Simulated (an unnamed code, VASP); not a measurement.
# Two plane-wave programs on Al2O3

The input INCAR:

```
PREC = Accurate
ENCUT = 520
EDIFF = 1E-6
ISMEAR = 0
SIGMA = 0.01
LREAL = F
LASPH = T
NELM = 80
ALGO = Normal
ISIF = 2
LWAVE = F
LCHARG = F
GGA = CA
NBANDS = 20
```

File KPOINTS:

```
Automatic mesh
0
Gamma
  3 3 1
```

The input POSCAR:

```
Al2O3
1.0
    2.8632738381     -0.0003345334     -0.0010597357
   -1.4319261693      2.4875626014      0.0008719222
   -0.0034299266      0.0012784919      9.2967562436
Al O
2 3
Direct
    0.0175370915      0.0203404734      0.1496127494
    0.0016825428     -0.0064431699      0.8493541580
    0.3507265720      0.6894271221      0.2192447916
    0.6656955696      0.3434896004      0.0003813522
    0.3358879400      0.6635843715      0.7795810149
```

Input for the unnamed code:

```yaml
crystal:
  lattice:
    - [2.8632738380733174, -0.0003345333546396169, -0.0010597356740393255]
    - [-1.4319261692612517, 2.487562601416364, 0.000871922220287682]
    - [-0.0034299265555608827, 0.0012784919331427324, 9.296756243580095]
  atoms:
    - { symbol: Al, position: [0.017537091512137983, 0.020340473413590757, 0.14961274937233893] }
    - { symbol: Al, position: [0.0016825428106364967, -0.006443169891804789, 0.8493541579532033] }
    - { symbol: O, position: [0.35072657195272855, 0.6894271220821956, 0.21924479163878044] }
    - { symbol: O, position: [0.6656955696272451, 0.34348960039424403, 0.00038135220324157803] }
    - { symbol: O, position: [0.33588793996842503, 0.6635843714998991, 0.7795810149003416] }
basis:
  ecutwfc: 530.0
kpoints:
  mp_grid:
    grid: [3, 3, 1]
hamiltonian:
  xc: lda
scf:
  max_iter: 150
  convergence:
    dr2_threshold: 1.0e-09
  occupations:
    method: fixed
output:
  forces: true
  stress: true
```

Alike in both runs: task single point; functional LDA; k mesh 3 × 3 × 1; no spin polarisation.

|  | VASP | unnamed code |
| --- | --- | --- |
| version | VASP 6.6.1 | unnamed code |
| potentials or method | VASP PAW LDA potentials, release 64 (Al, O), cutoff 520 eV | plane waves, PAW |
| occupations | gaussian, width 0.01 eV | fixed |
| valence electrons in the cell | 24 | 24 |

|  | VASP | unnamed code | unnamed code less VASP |
| --- | --- | --- | --- |
| pressure (GPa) | -2.6 | -3.3 | -0.66 |
| traceless stress, the component that is largest in VASP (GPa) | 1.15 | 0.85 | -0.304 |
| rms of the force components (eV/Å) | 0.191 | 0.187 | -0.0036 |

LDA's correlation is that of Perdew and Zunger in VASP and of Perdew and Wang (1992) in the unnamed code. Atom by atom the forces differ by 0.012 eV/Å (rms over components). The unnamed code's warnings: stress scf threshold loose.

The k mesh is coarse, so the values compare programs but aren't converged.
